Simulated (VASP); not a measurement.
# CdGeAs2 (I-42d) in VASP: single point with r2SCAN

Aim: the single point of CdGeAs2 with r2SCAN.

Everything below comes from runs of VASP 6.6.1. Logs are shortened: lines on timing, memory, paths and dates and some standing lists are left out, and cuts for length are marked.

## (1) The cell of the first run

The structure is tetragonal, space group I-42d (No. 122). Conventional cell: a = 5.980 Å, b = 5.980 Å, c = 11.304 Å, α = 90.00°, β = 90.00°, γ = 90.00°. Cd (site symmetry -4) has 4 As at 2.65 Å within 3.5 Å. As (site symmetry 2) has 2 Ge at 2.45 Å and 2 Cd at 2.65 Å within 3.2 Å. Within 3.2 Å of Ge (site symmetry -4) lie 4 As at 2.45 Å.

## (2) Single point, r2SCAN

POSCAR reads:

```
CdGeAs2
1.0
   -2.9900732622      2.9900732622      5.6520381464
    2.9900732622     -2.9900732622      5.6520381464
    2.9900732622      2.9900732622     -5.6520381464
Cd As Ge
2 4 2
Direct
    0.0000000000      0.0000000000      0.0000000000
    0.7500000000      0.2500000000      0.5000000000
    0.3750000000      0.4036622353      0.5286622353
    0.1536622353      0.6250000000      0.0286622353
    0.8750000000      0.8463377647      0.4713377647
    0.5963377647      0.1250000000     -0.0286622353
    0.5000000000      0.5000000000      0.0000000000
    0.2500000000      0.7500000000      0.5000000000
```

INCAR.step1 reads:

```
SYSTEM = CdGeAs2
ALGO = Normal
EDIFF = 1E-4
ENCUT = 520
GGA = PE
ISMEAR = -1
LASPH = .True.
LCHARG = .False.
LREAL = .False.
LWAVE = .True.
NBANDS = 46
NELM = 80
PREC = Accurate
SIGMA = 0.02
```

INCAR.step2 reads:

```
SYSTEM = CdGeAs2
ALGO = Normal
EDIFF = 1E-7
ENCUT = 520
ISIF = 2
ISMEAR = -1
ISTART = 1
LASPH = .True.
LCHARG = .False.
LMIXTAU = .True.
LREAL = .False.
LWAVE = .False.
METAGGA = R2SCAN
NBANDS = 46
NELM = 80
PREC = Accurate
SIGMA = 0.02
```

KPOINTS reads:

```
k-points
0
Gamma
  6 6 6
  0 0 0
```

Potentials or basis: VASP PAW PBE potentials, release 64 (Cd, As, Ge_d).

Started as:

```sh
> cat potpaw_PBE.64/Cd/POTCAR potpaw_PBE.64/As/POTCAR potpaw_PBE.64/Ge_d/POTCAR > POTCAR
> cp INCAR.step1 INCAR
> mpirun -np 1 vasp_std > vasp.out
> cp INCAR.step2 INCAR
> mpirun -np 1 vasp_std > vasp.out
```

OUTCAR:

```text
SYSTEM = CdGeAs2
   EDIFF = 1E-7
   ENCUT = 520
   ISIF = 2
   ISMEAR = -1
   ISTART = 1
   LASPH = .True.
   LREAL = .False.
   METAGGA = R2SCAN
   NELM = 80
   PREC = Accurate

 ion  position               nearest neighbor table
   1  0.000  0.000  0.000-   3 2.65   6 2.65   4 2.65   5 2.65
   2  0.750  0.250  0.500-   4 2.65   5 2.65   3 2.65   6 2.65
   3  0.375  0.404  0.529-   7 2.45   8 2.45   1 2.65   2 2.65
   4  0.154  0.625  0.029-   8 2.45   7 2.45   2 2.65   1 2.65
   5  0.875  0.846  0.471-   7 2.45   8 2.45   2 2.65   1 2.65
   6  0.596  0.125  0.971-   8 2.45   7 2.45   1 2.65   2 2.65
   7  0.500  0.500  0.000-   3 2.45   5 2.45   4 2.45   6 2.45
   8  0.250  0.750  0.500-   4 2.45   6 2.45   5 2.45   3 2.45

  LATTYP: Found a body centered tetragonal cell.
 ALAT       =     5.9801465244
 C/A-ratio  =     1.8902674452

  Lattice vectors:

 A1 = (  -2.9900732622,   2.9900732622,   5.6520381464)
 A2 = (   2.9900732622,  -2.9900732622,   5.6520381464)
 A3 = (   2.9900732622,   2.9900732622,  -5.6520381464)

Analysis of symmetry for initial positions (statically):
=====================================================================
 Subroutine PRICEL returns:
 Original cell was already a primitive cell.

 Routine SETGRP: Setting up the symmetry group for a
 body centered tetragonal supercell.

 Subroutine GETGRP returns: Found  8 space group operations
 (whereof  4 operations were pure point group operations)
 out of a pool of 16 trial point group operations.

The static configuration has the point symmetry S_4 .
 The point group associated with its full space group is D_2d.

Analysis of symmetry for dynamics (positions and initial velocities):
=====================================================================
 Subroutine PRICEL returns:
 Original cell was already a primitive cell.

 Routine SETGRP: Setting up the symmetry group for a
 body centered tetragonal supercell.

 Subroutine GETGRP returns: Found  8 space group operations
 (whereof  4 operations were pure point group operations)
 out of a pool of 16 trial point group operations.

The dynamic configuration has the point symmetry S_4 .
 The point group associated with its full space group is D_2d.

 Subroutine INISYM returns: Found  8 space group operations
 (whereof  4 operations are pure point group operations),
 and found     1 'primitive' translations

----------------------------------------------------------------------------------------

                                     Primitive cell
[... 110 lines left out ...]
   ISYM   =      2    0-nonsym 1-usesym 2-fastsym
   POTIM  = 0.5000    time-step for ionic-motion
   TEBEG  =    0.0;   TEEND  =   0.0 temperature during run
   PSTRESS=    0.0 pullay stress
   NELECT =      72.0000    total number of electrons
   NUPDOWN=      -1.0000    fix difference up-down
   EMIN   =  10.00;   EMAX   =-10.00  energy-range for DOS
   EFERMI =   0.00;   METHOD = LEGACY
   ISMEAR =    -1;   SIGMA  =   0.02  broadening in eV -4-tet -1-fermi 0-gaus
   EFERMI_NEDOS =   21; number of points for ismear=-14 and -15
   IALGO  =     38    algorithm
   IMIX   =      4    mixing-type and parameters
     AMIX     =   0.40;   BMIX     =  1.00
     AMIX_MAG =   1.60;   BMIX_MAG =  1.00
  volume/ion in A,a.u.               =      25.27       170.50
  Fermi-wavevector in a.u.,A,eV,Ry     =   1.160494  2.193015 18.323584  1.346745
  Thomas-Fermi vector in A             =   2.297076
   LORBIT       =      0    0 simple, 1 ext, 2 COOP (PROOUT), +10 PAW based schemes
   METAGGA = R2SCAN    functional components
   LHFCALC =     F    Hartree Fock is set to
   AEXX    =    0.0000 exact exchange contribution
   IVDW    =     0    specifies the selected vdW correction
   LEPSILON=     F    determine dielectric tensor
   LRPA    =     F    only Hartree local field effects (RPA)
 non-spin polarized calculation
  energy-cutoff  :      520.00
  volume of cell :      202.13
 maximum number of plane-waves:      5470
 NGX is ok and might be reduce to    54
   NGX = 27   NGY = 27   NGZ = 27

 number of electron      72.0000011 magnetization

 Free energy of the ion-electron system (eV)
  ---------------------------------------------------
  ext. energy  EPLUGINS =         0.00000000
  ---------------------------------------------------
  free energy    TOTEN  =      -127.95881496 eV

  energy without entropy =     -127.95868870  energy(sigma->0) =     -127.95875183

 E-fermi :   2.8640     XC(G=0):  -9.9084

 val. band max:        2.8215790325   @ k =   0.0000   0.0000   0.0000
 cond. band min:       2.9063901008   @ k =   0.0000   0.0000   0.0000
 fundamental gap:      0.0848110683
 Fermi energy:         2.8639911258

 k-point     1 :       0.0000    0.0000    0.0000
  band No.  band energies     occupation
      1     -22.8563      2.00000
      2     -22.8560      2.00000
      3     -22.8560      2.00000
      4     -22.8518      2.00000
      5     -22.8484      2.00000
      6     -22.8484      2.00000
[... 1165 lines left out ...]
     45       7.4709      0.00000
     46       7.9898      0.00000

 [... further k-points ...]

------------------------ aborting loop because EDIFF is reached ----------------------------------------

  FORCE on cell =-STRESS in cart. coord.  units (eV):
  Direction    XX          YY          ZZ          XY          YZ          ZX
  --------------------------------------------------------------------------------------
  -------------------------------------------------------------------------------------
  Total        0.1614203      0.1614203      0.1384900      0.0000000      0.0000000      0.0000000
  in kB        1.2794993      1.2794993      1.0977422      0.0000000      0.0000000      0.0000000
  external PRESSURE =       1.2189136 kB  Pullay stress =       0.0000000 kB

 VOLUME and BASIS-vectors are now :
 -----------------------------------------------------------------------------
  energy-cutoff  :      520.00
  volume of cell :      202.13
      direct lattice vectors                 reciprocal lattice vectors
    -2.990073262  2.990073262  5.652038146     0.000000000  0.167219983  0.088463663
     2.990073262 -2.990073262  5.652038146     0.167219983  0.000000000  0.088463663
     2.990073262  2.990073262 -5.652038146     0.167219983  0.167219983  0.000000000

 POSITION                                       TOTAL-FORCE (eV/Angst)
 -----------------------------------------------------------------------------------
      0.00000      0.00000      0.00000         0.000000     -0.000000     -0.000000
     -0.00000      2.99007      2.82602         0.000000     -0.000000      0.000000
      1.66644      1.49504      1.41301         0.007010     -0.000000      0.000000
      1.49504     -1.32363      4.23903         0.000000      0.007010      0.000000
      1.32363      1.49504      7.06505        -0.007010     -0.000000      0.000000
      1.49504      4.31371     -1.41301         0.000000     -0.007010      0.000000
      0.00000      0.00000      5.65204         0.000000     -0.000000      0.000000
      2.99007     -0.00000      2.82602         0.000000     -0.000000      0.000000
 -----------------------------------------------------------------------------------
    total drift:                               -0.000312     -0.000312     -0.000190

  FREE ENERGIE OF THE ION-ELECTRON SYSTEM (eV)
  ---------------------------------------------------
  free  energy   TOTEN  =      -127.9588149623 eV

  energy  without entropy=     -127.9586887027  energy(sigma->0) =     -127.95875183
```

Run time: 18 min. Hardware: 1 thread of Intel Xeon Platinum 8488C (Sapphire Rapids), shared host; peak memory 0.58 GiB.

What came out:

| Property | Result |
| --- | --- |
| Free energy | -127.9588 eV |
| Pressure | 0.1 GPa |
| Largest force | 0.007 eV/Å |
| Band gap on the k mesh | 0.08 eV |

Forces on the atoms (eV/Å):
```
Cd   0.000  0.000  0.000
Cd   0.000  0.000  0.000
As   0.007  0.000  0.000
As   0.000  0.007  0.000
As  -0.007  0.000  0.000
As   0.000 -0.007  0.000
Ge   0.000  0.000  0.000
Ge   0.000  0.000  0.000
```

Levels at points of the mesh, in eV from the valence-band top:
```csv
k point,band 33,band 34,band 35,band 36,band 37,band 38,band 39,band 40
"(0.00, 0.00, 0.00)",-2.28,-0.23,-0.23,0.00,0.08,1.50,1.92,3.10
"(0.50, 0.00, 0.00)",-2.22,-1.64,-1.34,-0.75,1.95,2.21,2.87,3.71
"(0.50, 0.50, 0.00)",-1.19,-1.19,-0.68,-0.68,0.88,0.88,2.70,2.70
"(0.50, 0.50, 0.50)",-1.99,-1.99,-1.10,-1.10,1.56,1.56,1.84,1.84
```

Caveat: semilocal functionals underestimate gaps, and a narrow one can read as zero; the PAW data sets were made with another functional, which shifts forces and pressure a little.
